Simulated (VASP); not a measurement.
Runs of VASP 6.6.1 on Br. The structure is that of space group Pm-3m (No. 221), or close to it. The cells are those of the table. 

| task | cell | gap on the mesh (eV) | pressure (GPa) |
| --- | --- | --- | --- |
| single point | a = 3.079 Å, 1 atom | none | (a) |
| single point | a = 2.841 Å, 1 atom | none | 14.9 |
| single point | a = 2.731 Å, 1 atom | none | 29.9 |
| relaxation of cell and atoms | relaxed to 15 GPa from a = 3.060 Å, 1 atom | none | 14.9 |
| relaxation of cell and atoms | relaxed to 45 GPa from a = 3.060 Å, 1 atom | none | 44.9 |

Alike in all rows: level r2SCAN; potentials or basis VASP PAW PBE potentials, release 64 (Br); no spin polarisation; k mesh 7 × 7 × 7; cutoff (eV) 550; smearing fermi-dirac 0.1 eV.

Task: Estimate the missing entries.

Result: (a) 0.0.

Caveats: the PAW data sets were made with another functional, which shifts forces and pressure a little; an odd number of electrons without spin polarisation forces a metal; a magnetic or distorted state may lie lower; the cell stands under pressure (at least some runs); the cell is relaxed towards a set pressure, so the run minimises the enthalpy, not the energy (at least some runs).

A k mesh can miss the band edges, and the runs leave out spin-orbit coupling on Br.

A gap of «none» marks levels without a gap at the run's occupations.

Wall-clock times: r2SCAN single point (3 runs), 8.5 to 26 s each; r2SCAN cell relaxation (2 runs), 40 s to 2.8 min each. They ran on one MPI rank of Intel Xeon 8481C. Launch command: `mpirun -np 1 vasp_std > vasp.out`. The times give a sense of scale, and aren't a controlled comparison. The hosts were shared with other jobs.
